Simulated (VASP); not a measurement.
# Al2InSb3 in VASP: a series of runs, part 2 of 2

VASP 6.6.1. The steps go on from the part before.

### 4 Single point, PBE

Input file INCAR:

```
SYSTEM = Al2InSb3
PREC = Accurate ; ENCUT = 520
EDIFF = 1E-6 ; ISMEAR = 0
SIGMA = 0.1 ; LREAL = .False.
LASPH = .True. ; NELM = 100
ALGO = Normal ; ISIF = 2
LWAVE = .False. ; LCHARG = .True.
GGA = PE ; LELF = .True.
LVHAR = .True. ; NBANDS = 46
```

Input file KPOINTS:

```
regular mesh
0
Gamma
  4 2 2
  0 0 0
```

Input file POSCAR:

```
Al2InSb3
1.0
    2.2466631971     -3.8913348049      0.0000000000
   -6.7399895914     -3.8913348049      0.0000000000
    0.0000000000      0.0000000000    -11.0271845000
Al In Sb
4 2 6
Direct
    0.5000000000      0.8333333333      0.5889070000
    0.0000000000      0.3333333333      0.5889070000
    0.0000000000      0.6666666667      0.9117690000
    0.5000000000      0.1666666667      0.9117690000
    0.0000000000      0.0000000000      0.2483350000
    0.5000000000      0.5000000000      0.2483350000
    0.0000000000      0.0000000000      0.9888660000
    0.5000000000      0.5000000000      0.9888660000
    0.5000000000      0.8333333333      0.3454580000
    0.0000000000      0.3333333333      0.3454580000
    0.0000000000      0.6666666667      0.6666650000
    0.5000000000      0.1666666667      0.6666650000
```

Potentials or basis: VASP PAW PBE potentials, release 64 (Al, In_d, Sb).

The run is started by

```console
$ cat potpaw_PBE.64/Al/POTCAR potpaw_PBE.64/In_d/POTCAR potpaw_PBE.64/Sb/POTCAR > POTCAR
$ mpirun -np 1 vasp_std > vasp.out
```

OUTCAR:

```text
SYSTEM = Al2InSb3
   PREC = Accurate
   ENCUT = 520
   EDIFF = 1E-6
   ISMEAR = 0
   LREAL = .False.
   LASPH = .True.
   NELM = 100
   ISIF = 2
   GGA = PE

 ion  position               nearest neighbor table
   1  0.500  0.833  0.589-   9 2.68  11 2.73  11 2.73  12 2.73
   2  0.000  0.333  0.589-  10 2.68  12 2.73  12 2.73  11 2.73
   3  0.000  0.667  0.912-  11 2.70   7 2.73   8 2.73   8 2.73
   4  0.500  0.167  0.912-  12 2.70   8 2.73   7 2.73   7 2.73
   5  0.000  0.000  0.248-  10 2.81   9 2.81   9 2.81   7 2.86
   6  0.500  0.500  0.248-   9 2.81  10 2.81  10 2.81   8 2.86
   7  0.000  0.000  0.989-   3 2.73   4 2.73   4 2.73   5 2.86
   8  0.500  0.500  0.989-   4 2.73   3 2.73   3 2.73   6 2.86
   9  0.500  0.833  0.345-   1 2.68   6 2.81   5 2.81   5 2.81
  10  0.000  0.333  0.345-   2 2.68   5 2.81   6 2.81   6 2.81
  11  0.000  0.667  0.667-   3 2.70   1 2.73   1 2.73   2 2.73
  12  0.500  0.167  0.667-   4 2.70   2 2.73   2 2.73   1 2.73

  LATTYP: Found a simple orthorhombic cell.
 ALAT       =     4.4933263942
 B/A-ratio  =     1.7320508076
 C/A-ratio  =     2.4541249695

  Lattice vectors:

 A1 = (   2.2466631971,  -3.8913348049,   0.0000000000)
 A2 = (  -6.7399895914,  -3.8913348049,   0.0000000000)
 A3 = (   0.0000000000,   0.0000000000, -11.0271845000)

Analysis of symmetry for initial positions (statically):
=====================================================================
 Subroutine PRICEL returns following result:

  LATTYP: Found a hexagonal cell.
 ALAT       =     4.4933263942
 C/A-ratio  =     2.4541249695

  Lattice vectors:

 A1 = (  -2.2466631971,   3.8913348049,   0.0000000000)
 A2 = (   4.4933263942,   0.0000000000,   0.0000000000)
 A3 = (   0.0000000000,   0.0000000000, -11.0271845000)

   2 primitive cells build up your supercell.

 Routine SETGRP: Setting up the symmetry group for a
 simple orthorhombic supercell.

 Subroutine GETGRP returns: Found  2 space group operations
 (whereof  2 operations were pure point group operations)
 out of a pool of  8 trial point group operations.

The static configuration has the point symmetry C_1h.

Analysis of symmetry for dynamics (positions and initial velocities):
=====================================================================
 Subroutine PRICEL returns following result:

  LATTYP: Found a hexagonal cell.
 ALAT       =     4.4933263942
 C/A-ratio  =     2.4541249695

  Lattice vectors:

 A1 = (  -2.2466631971,   3.8913348049,   0.0000000000)
 A2 = (   4.4933263942,   0.0000000000,   0.0000000000)
 A3 = (   0.0000000000,   0.0000000000, -11.0271845000)

   2 primitive cells build up your supercell.

 Routine SETGRP: Setting up the symmetry group for a
 simple orthorhombic supercell.

 Subroutine GETGRP returns: Found  2 space group operations
 (whereof  2 operations were pure point group operations)
 out of a pool of  8 trial point group operations.

The dynamic configuration has the point symmetry C_1h.

 Subroutine INISYM returns: Found  2 space group operations
 (whereof  2 operations are pure point group operations),
[... 70 lines left out ...]
  0.000000  0.500000  0.500000      1.000000
  0.250000  0.500000  0.500000      2.000000
  0.500000  0.500000  0.500000      1.000000
   k-points           NKPTS =     12   k-points in BZ     NKDIM =     12   number of bands    NBANDS=     46
   number of dos      NEDOS =    301   number of ions     NIONS =     12
   total plane-waves  NPLWV = 181440
   dimension x,y,z NGX =    36 NGY =   60 NGZ =   84
   dimension x,y,z NGXF=    72 NGYF=  120 NGZF=  168
   ions per type =               4   2   6
   NGX,Y,Z   is equivalent  to a cutoff of  13.32, 12.82, 12.66 a.u.
   NGXF,Y,Z  is equivalent  to a cutoff of  26.64, 25.63, 25.33 a.u.
 SYSTEM =  Al2InSb3
   PREC   = accura    normal or accurate (medium, high low for compatibility)
   ISTART =      0    job   : 0-new  1-cont  2-samecut
   ICHARG =      2    charge: 1-file 2-atom 10-const
   ISPIN  =      1    spin polarized calculation?
   LNONCOLLINEAR =      F non collinear calculations
   LSORBIT =      F    spin-orbit coupling
   LASPH  =      T    aspherical Exc in radial PAW
   ENCUT  =  520.0 eV  38.22 Ry    6.18 a.u.   8.35 14.47 20.50*2*pi/ulx,y,z
   NELM   =    100;   NELMIN=  2; NELMDL= -5     # of ELM steps
   EDIFF  = 0.1E-05   stopping-criterion for ELM
   LREAL  =      F    real-space projection
   EDIFFG = 0.1E-04   stopping-criterion for IOM
   NSW    =      0    number of steps for IOM
   IBRION =     -1    ionic relax: 0-MD 1-quasi-New 2-CG
   NFREE  =      0    steps in history (QN), initial steepest desc. (CG)
   ISIF   =      2    stress and relaxation
   ISYM   =      2    0-nonsym 1-usesym 2-fastsym
   POTIM  = 0.5000    time-step for ionic-motion
   TEBEG  =    0.0;   TEEND  =   0.0 temperature during run
   PSTRESS=    0.0 pullay stress
   NELECT =      68.0000    total number of electrons
   NUPDOWN=      -1.0000    fix difference up-down
   EMIN   =  10.00;   EMAX   =-10.00  energy-range for DOS
   EFERMI =   0.00;   METHOD = LEGACY
   ISMEAR =     0;   SIGMA  =   0.10  broadening in eV -4-tet -1-fermi 0-gaus
   EFERMI_NEDOS =   21; number of points for ismear=-14 and -15
   IALGO  =     38    algorithm
   IMIX   =      4    mixing-type and parameters
     AMIX     =   0.40;   BMIX     =  1.00
     AMIX_MAG =   1.60;   BMIX_MAG =  1.00
  volume/ion in A,a.u.               =      32.14       216.86
  Fermi-wavevector in a.u.,A,eV,Ry     =   0.918031  1.734827 11.466733  0.842781
  Thomas-Fermi vector in A             =   2.043067
   LORBIT       =      0    0 simple, 1 ext, 2 COOP (PROOUT), +10 PAW based schemes
   GGA     = PE    functional components
   LHFCALC =     F    Hartree Fock is set to
   AEXX    =    0.0000 exact exchange contribution
   IVDW    =     0    specifies the selected vdW correction
   LEPSILON=     F    determine dielectric tensor
   LRPA    =     F    only Hartree local field effects (RPA)
 non-spin polarized calculation
 Gauss-broadening in eV      SIGMA  =   0.10
  energy-cutoff  :      520.00
  volume of cell :      385.62
 maximum number of plane-waves:     10433
 NGX is ok and might be reduce to    36

 number of electron      68.0000004 magnetization

 Free energy of the ion-electron system (eV)
  ---------------------------------------------------
  ext. energy  EPLUGINS =         0.00000000
  ---------------------------------------------------
  free energy    TOTEN  =       -46.35454768 eV

  energy without entropy =      -46.35447605  energy(sigma->0) =      -46.35451187

 E-fermi :   4.8330     XC(G=0):  -8.4663

 val. band max:        4.6049451977   @ k =   0.0000   0.0000   0.0000
 cond. band min:       5.0479361899   @ k =   0.0000   0.0000   0.0000
 fundamental gap:      0.4429909922
 Fermi energy:         4.8330472237

 k-point     1 :       0.0000    0.0000    0.0000
  band No.  band energies     occupation
      1      -9.9052      2.00000
      2      -9.8661      2.00000
      3      -9.8462      2.00000
      4      -9.8451      2.00000
      5      -9.8320      2.00000
      6      -9.8261      2.00000
[... 577 lines left out ...]
     45       8.1561      0.00000
     46       8.1563      0.00000

------------------------ aborting loop because EDIFF is reached ----------------------------------------

  FORCE on cell =-STRESS in cart. coord.  units (eV):
  Direction    XX          YY          ZZ          XY          YZ          ZX
  --------------------------------------------------------------------------------------
  -------------------------------------------------------------------------------------
  Total       -0.0303993      0.6772814     -0.2980061     -0.6128694      0.0482205      0.0835204
  in kB       -0.1263026      2.8139639     -1.2381537     -2.5463455      0.2003463      0.3470101
  external PRESSURE =       0.4831692 kB  Pullay stress =       0.0000000 kB

 VOLUME and BASIS-vectors are now :
 -----------------------------------------------------------------------------
  energy-cutoff  :      520.00
  volume of cell :      385.62
      direct lattice vectors                 reciprocal lattice vectors
     2.246663197 -3.891334805  0.000000000     0.111276136 -0.192735922  0.000000000
    -6.739989591 -3.891334805  0.000000000    -0.111276136 -0.064245307  0.000000000
     0.000000000  0.000000000-11.027184500     0.000000000  0.000000000 -0.090684979

 POSITION                                       TOTAL-FORCE (eV/Angst)
 -----------------------------------------------------------------------------------
     -4.49333     -5.18845     -6.49399        -0.013766     -0.007948      0.010154
     -2.24666     -1.29711     -6.49399        -0.013766     -0.007948      0.010154
     -4.49333     -2.59422    -10.05424        -0.015848     -0.009150      0.008258
     -0.00000     -2.59422    -10.05424        -0.015848     -0.009150      0.008258
      0.00000      0.00000     -2.73844        -0.022422     -0.012945      0.008093
     -2.24666     -3.89133     -2.73844        -0.022422     -0.012945      0.008093
      0.00000      0.00000    -10.90441         0.013539      0.007817     -0.004967
     -2.24666     -3.89133    -10.90441         0.013539      0.007817     -0.004967
     -4.49333     -5.18845     -3.80943         0.024800      0.014318     -0.014884
     -2.24666     -1.29711     -3.80943         0.024800      0.014318     -0.014884
     -4.49333     -2.59422     -7.35144         0.013697      0.007908     -0.006654
     -0.00000     -2.59422     -7.35144         0.013697      0.007908     -0.006654
 -----------------------------------------------------------------------------------
    total drift:                               -0.000037     -0.000021     -0.001126

  FREE ENERGIE OF THE ION-ELECTRON SYSTEM (eV)
  ---------------------------------------------------
  free  energy   TOTEN  =       -46.3545476827 eV

  energy  without entropy=      -46.3544760492  energy(sigma->0) =      -46.35451187
```

Run time: 2.8 min. Hardware: 1 thread of AMD EPYC 9R45 (Zen 5), shared host; peak memory 0.51 GiB.

What came out:

- Free energy: -46.3545 eV
- Pressure: 0.0 GPa
- Largest force: 0.032 eV/Å
- Band gap on the k mesh: 0.44 eV

Forces in eV/Å, atoms in the order of the input:
```
Al  -0.014 -0.008  0.010
Al  -0.014 -0.008  0.010
Al  -0.016 -0.009  0.008
Al  -0.016 -0.009  0.008
In  -0.022 -0.013  0.008
In  -0.022 -0.013  0.008
Sb   0.014  0.008 -0.005
Sb   0.014  0.008 -0.005
Sb   0.025  0.014 -0.015
Sb   0.025  0.014 -0.015
Sb   0.014  0.008 -0.007
Sb   0.014  0.008 -0.007
```

Stress tensor (GPa, compression positive):
```
-0.01 -0.25  0.03
-0.25  0.28  0.02
 0.03  0.02 -0.12
```

Caveat: semilocal functionals underestimate gaps, and a narrow one can read as zero; spin-orbit coupling is left out, which moves the levels of the heavy elements. A k mesh can miss the band edges.

### 5 Single point, PBE

Input file INCAR:

```
PREC = Accurate ; ENCUT = 520
EDIFF = 1E-7 ; ISMEAR = 0
SIGMA = 0.1 ; LREAL = F
LASPH = T ; NELM = 100
ALGO = Normal ; ISIF = 2
LWAVE = F ; LCHARG = T
GGA = PE ; LELF = T
LVHAR = T ; NBANDS = 46
```

Input file KPOINTS:

```
Automatic mesh
0
Gamma
  4 2 2
```

Input file POSCAR:

```
Al2InSb3
1.0
    2.2598152111     -3.9152943263     -0.0004132226
   -6.7089563972     -3.8727690154     -0.0231831146
   -0.0263932872     -0.0180212712    -10.9998776368
Al In Sb
4 2 6
Direct
    0.5000523811      0.8331225927      0.5890929254
    0.0001877850      0.3331603495      0.5891543500
    0.0002484680      0.6667530697      0.9117880307
    0.5001446395      0.1667055175      0.9117602495
    0.0002135281     -0.0003149783      0.2484514848
    0.4992504489      0.4996318388      0.2483974275
    0.0001318540      0.0003618414      0.9885015358
    0.5001609358      0.5003207694      0.9884576177
    0.5001371382      0.8332937014      0.3456328991
   -0.0007140872      0.3333519411      0.3456878963
    0.0000254921      0.6668292933      0.6665527250
    0.5001614165      0.1667840637      0.6665228585
```

The run is started by

```console
$ cat potpaw_PBE.64/Al/POTCAR potpaw_PBE.64/In_d/POTCAR potpaw_PBE.64/Sb/POTCAR > POTCAR
$ mpirun -np 1 vasp_std > vasp.out
```

It took 2.8 min on 1 thread of AMD EPYC 9R45 (Zen 5), shared host; peak memory 0.52 GiB.

The run converged. Its results:

* Free energy: -46.3588 eV
* Pressure: 0.1 GPa
* Largest force: 0.022 eV/Å
* Band gap on the k mesh: 0.43 eV

Forces in eV/Å, atoms in the order of the input:
```
Al  -0.001  0.000 -0.005
Al  -0.001  0.001 -0.004
Al  -0.001  0.001 -0.001
Al  -0.001  0.000 -0.001
In  -0.002  0.000  0.000
In   0.000 -0.002 -0.001
Sb   0.000  0.000 -0.017
Sb   0.000  0.000 -0.017
Sb   0.001  0.001  0.021
Sb   0.003  0.000  0.022
Sb   0.001  0.000  0.002
Sb   0.001  0.000  0.001
```

Levels at points of the mesh, in eV from the valence-band top:
| k point | band 32 | band 33 | band 34 | band 35 | band 36 | band 37 |
| --- | --- | --- | --- | --- | --- | --- |
| (0.00, 0.00, 0.00) | -0.23 | -0.06 | 0.00 | 0.43 | 0.74 | 1.03 |
| (0.50, 0.00, 0.00) | -1.96 | -1.14 | -1.14 | 1.75 | 1.75 | 2.09 |
| (0.00, 0.50, 0.00) | -0.88 | -0.80 | -0.80 | 1.52 | 1.52 | 1.64 |
| (0.50, 0.50, 0.00) | -1.57 | -1.23 | -1.23 | 1.10 | 1.10 | 1.22 |
| (0.00, 0.00, 0.50) | -0.66 | -0.19 | -0.13 | 0.68 | 0.70 | 1.12 |
| (0.50, 0.00, 0.50) | -1.71 | -1.64 | -1.64 | 1.95 | 1.95 | 2.31 |
| (0.00, 0.50, 0.50) | -1.32 | -0.62 | -0.62 | 1.27 | 1.27 | 1.50 |
| (0.50, 0.50, 0.50) | -1.09 | -0.97 | -0.97 | 0.74 | 0.75 | 1.21 |

Caveat: semilocal functionals underestimate gaps, and a narrow one can read as zero; spin-orbit coupling is left out, which moves the levels of the heavy elements.

### 6 Relaxation of shape and atoms at fixed volume, PBE (33.10 Å³/atom)

This run uses another cell than the first one, of 33.10 Å³/atom.

Input file INCAR:

```
SYSTEM = Al2InSb3
PREC = Accurate
ENCUT = 600
EDIFF = 1E-6
ISMEAR = 0
SIGMA = 0.02
LREAL = .False.
LASPH = .True.
NELM = 60
ALGO = Normal
ISIF = 4
LWAVE = .False.
LCHARG = .False.
GGA = PE
IBRION = 2
NSW = 50
EDIFFG = -0.01
```

Input file KPOINTS:

```
Automatic mesh
0
Gamma
  12 12 4
  0 0 0
```

Input file POSCAR:

```
Al2InSb3
1.0
    4.5378176679      0.0000000000      0.0000000000
   -2.2689088340      3.9298653782      0.0000000000
    0.0000000000      0.0000000000     11.1363716455
Al In Sb
2 1 3
Direct
    0.3333333333      0.6666666667      0.4110930000
    0.6666666667      0.3333333333      0.0882310000
    0.0000000000      0.0000000000      0.7516650000
    0.0000000000      0.0000000000      0.0111340000
    0.3333333333      0.6666666667      0.6545420000
    0.6666666667      0.3333333333      0.3333350000
```

Potentials or basis: VASP PAW PBE potentials, release 64 (Al, In_d, Sb).

The run is started by

```console
$ cat potpaw_PBE.64/Al/POTCAR potpaw_PBE.64/In_d/POTCAR potpaw_PBE.64/Sb/POTCAR > POTCAR
$ mpirun -np 1 vasp_std > vasp.out
```

Wall time 15 min (1 thread of Oxide Virtual Turin-like, shared host); peak memory 0.59 GiB.

The run converged. Its results:

| Property | Result |
| --- | --- |
| Free energy | -23.2693 eV |
| Energy gained by relaxing | 0.0 meV/atom |
| Ionic steps | 4 |
| Pressure after relaxing | -1.1 GPa |
| Largest force after relaxing | 0.009 eV/Å |
| Band gap on the k mesh | 0.27 eV |

Forces on the atoms (eV/Å):
```
Al   0.000  0.000  0.006
Al   0.000  0.000 -0.007
In   0.000  0.000 -0.003
Sb   0.000  0.000 -0.005
Sb   0.000  0.000  0.000
Sb   0.000  0.000  0.009
```

The path:
```
step  energy change (eV)  largest force (eV/Å)  pressure (GPa)  volume (Å³)
   1              0.0000                0.0397           -1.14       198.60
   2             -0.0001                0.0212           -1.14       198.60
   3             -0.0002                0.0121           -1.13       198.60
   4             -0.0002                0.0093           -1.14       198.60
```

Final structure:
```yaml
crystal:
  lattice:
    - [4.53858, 0.00000, 0.00000]
    - [-2.26929, 3.93052, 0.00000]
    - [0.00000, 0.00000, 11.13265]
  atoms:
    - { symbol: Al, position: [0.33333, 0.66667, 0.41125] }
    - { symbol: Al, position: [0.66667, 0.33333, 0.08838] }
    - { symbol: In, position: [0.00000, 0.00000, 0.75127] }
    - { symbol: Sb, position: [0.00000, 0.00000, 0.01094] }
    - { symbol: Sb, position: [0.33333, 0.66667, 0.65489] }
    - { symbol: Sb, position: [0.66667, 0.33333, 0.33328] }
```

Levels at points of the mesh, in eV from the valence-band top:
| k point | band 14 | band 15 | band 16 | band 17 | band 18 | band 19 | band 20 | band 21 |
| --- | --- | --- | --- | --- | --- | --- | --- | --- |
| (0.00, 0.00, 0.00) | -0.76 | -0.19 | 0.00 | 0.00 | 0.27 | 0.75 | 1.11 | 2.83 |
| (0.50, 0.00, 0.00) | -2.19 | -2.07 | -1.49 | -1.18 | 1.18 | 1.26 | 1.72 | 1.94 |
| (0.00, 0.00, 0.50) | -0.61 | -0.61 | -0.13 | -0.13 | 0.68 | 1.10 | 1.44 | 3.12 |
| (0.50, 0.00, 0.50) | -2.09 | -1.81 | -1.01 | -0.93 | 0.70 | 1.27 | 1.70 | 2.63 |

Caveat: semilocal functionals underestimate gaps, and a narrow one can read as zero; spin-orbit coupling is left out, which moves the levels of the heavy elements. A k mesh can miss the band edges.

### 7 The runs side by side

| task | cell | k mesh | cutoff (eV) | smearing | gap on the mesh (eV) | pressure (GPa) | largest force (eV/Å) |
| --- | --- | --- | --- | --- | --- | --- | --- |
| single point | a = 4.493, b = 4.493, c = 11.027 Å, angles 90.0, 90.0, 120.0°, 6 atoms, atomic positions A | 6 × 6 × 2 | 520 | gaussian 0.1 eV | 0.45 | 0.1 | 0.01 |
| single point | a = 4.640, b = 4.640, c = 11.377 Å, angles 90.0, 90.0, 120.0°, 6 atoms, atomic positions B | 12 × 12 × 4 | 520 | gaussian 0.02 eV | none | -3.3 | 0.01 |
| single point | a = 4.493, b = 7.783, c = 11.027 Å, 12 atoms, atomic positions C | 4 × 2 × 2 | 520 | gaussian 0.1 eV | 0.44 | 0.0 | 0.03 |
| single point | a = 4.521, b = 7.747, c = 11.000 Å, angles 89.7, 90.0, 90.0°, 12 atoms, atomic positions D | 4 × 2 × 2 | 520 | gaussian 0.1 eV | 0.43 | 0.1 | 0.02 |
| relaxation of shape and atoms at fixed volume | relaxed from a = 4.538, b = 4.538, c = 11.136 Å, angles 90.0, 90.0, 120.0°, 6 atoms, atomic positions A | 12 × 12 × 4 | 600 | gaussian 0.02 eV | 0.27 | -1.1 | 0.01 |

Alike in all rows: level PBE; potentials or basis VASP PAW PBE potentials, release 64 (Al, In_d, Sb); no spin polarisation.

Caveats: semilocal functionals underestimate gaps, and a narrow one can read as zero; spin-orbit coupling is left out, which moves the levels of the heavy elements; the cell stands under tension (at least some runs).

Total energies depend on the potentials used, so only differences within one code and one set of settings carry meaning.

The gap in the log of VASP goes by the Fermi energy; the results here count the filled bands.